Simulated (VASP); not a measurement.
Write the native input for VASP 6.6.1 that does the following.

```
Task                   : single point
Functional             : r2SCAN
Potentials or basis    : VASP PAW PBE potentials, release 64 (Mn_pv, K_sv, F, Nb_sv)
Cutoff                 : 520 eV
k mesh                 : 8 × 8 × 8
Occupations            : fermi-dirac, width 0.1 eV
Spin                   : no spin polarisation
Dipole correction      : no
Further INCAR settings : ALGO = Normal; EDIFF = 1e-06; NBANDS = 56
```

KMn2NbF6:

```xyz
10
Lattice="0.0000 3.9148 3.9148 3.9148 0.0000 3.9148 3.9148 3.9148 0.0000" Properties=species:S:1:pos:R:3 pbc="T T T"
Mn    1.9574    1.9574    1.9574
Mn    5.8722    5.8722    5.8722
K     3.9148    3.9148    3.9148
F     1.7225    3.9148    3.9148
F     3.9148    1.7225    3.9148
F     6.1071    3.9148    3.9148
F     3.9148    6.1071    3.9148
F     3.9148    3.9148    1.7225
F     3.9148    3.9148    6.1071
Nb    0.0000    0.0000    0.0000
```

These files were run (other wordings do the same):

POSCAR

```
KMn2NbF6
1.0
    0.0000000000      3.9147770000      3.9147770000
    3.9147770000      0.0000000000      3.9147770000
    3.9147770000      3.9147770000      0.0000000000
Mn K F Nb
2 1 6 1
Direct
    0.2500000000      0.2500000000      0.2500000000
    0.7500000000      0.7500000000      0.7500000000
    0.5000000000      0.5000000000      0.5000000000
    0.7800000000      0.2200000000      0.2200000000
    0.2200000000      0.7800000000      0.2200000000
    0.2200000000      0.7800000000      0.7800000000
    0.7800000000      0.2200000000      0.7800000000
    0.2200000000      0.2200000000      0.7800000000
    0.7800000000      0.7800000000      0.2200000000
    0.0000000000      0.0000000000      0.0000000000
```

INCAR.step1

```
  PREC = Accurate
  ENCUT = 520
  ISMEAR = -1
  SIGMA = 0.1
  LREAL = F
  LASPH = T
  NELM = 80
  NBANDS = 56
  GGA = PE
  ALGO = Normal
  EDIFF = 1E-4
  LWAVE = T
  LCHARG = F
```

INCAR.step2

```
  PREC = Accurate
  ENCUT = 520
  EDIFF = 1E-6
  ISMEAR = -1
  SIGMA = 0.1
  LREAL = F
  LASPH = T
  NELM = 80
  ALGO = Normal
  ISIF = 2
  LWAVE = F
  LCHARG = F
  METAGGA = R2SCAN
  LMIXTAU = T
  NBANDS = 56
  ISTART = 1
```

KPOINTS

```
regular mesh
0
Gamma
  8 8 8
```

Potentials or basis: VASP PAW PBE potentials, release 64 (Mn_pv, K_sv, F, Nb_sv).

Command:

```bash
$ cat potpaw_PBE.64/Mn_pv/POTCAR potpaw_PBE.64/K_sv/POTCAR potpaw_PBE.64/F/POTCAR potpaw_PBE.64/Nb_sv/POTCAR > POTCAR
$ cp INCAR.step1 INCAR
$ mpirun -np 1 vasp_std > vasp.out
$ cp INCAR.step2 INCAR
$ mpirun -np 1 vasp_std > vasp.out
```

It gave:

The pressure is 66.2 GPa. The largest force is 8.109 eV/Å and the band gap on the k mesh is zero (bands 45 and 46 overlap by 0.36 eV).

Caveat: the cell stands under pressure; the PAW data sets were made with another functional, which shifts forces and pressure a little; the run has no spin polarisation; semilocal functionals often make such compounds metallic where correlation or magnetic order opens a gap, which also shifts bond lengths.

Wall time 14 min on 1 thread of AMD EPYC 7R13 Processor (Zen 3), on a shared host, peak memory 0.37 GiB.
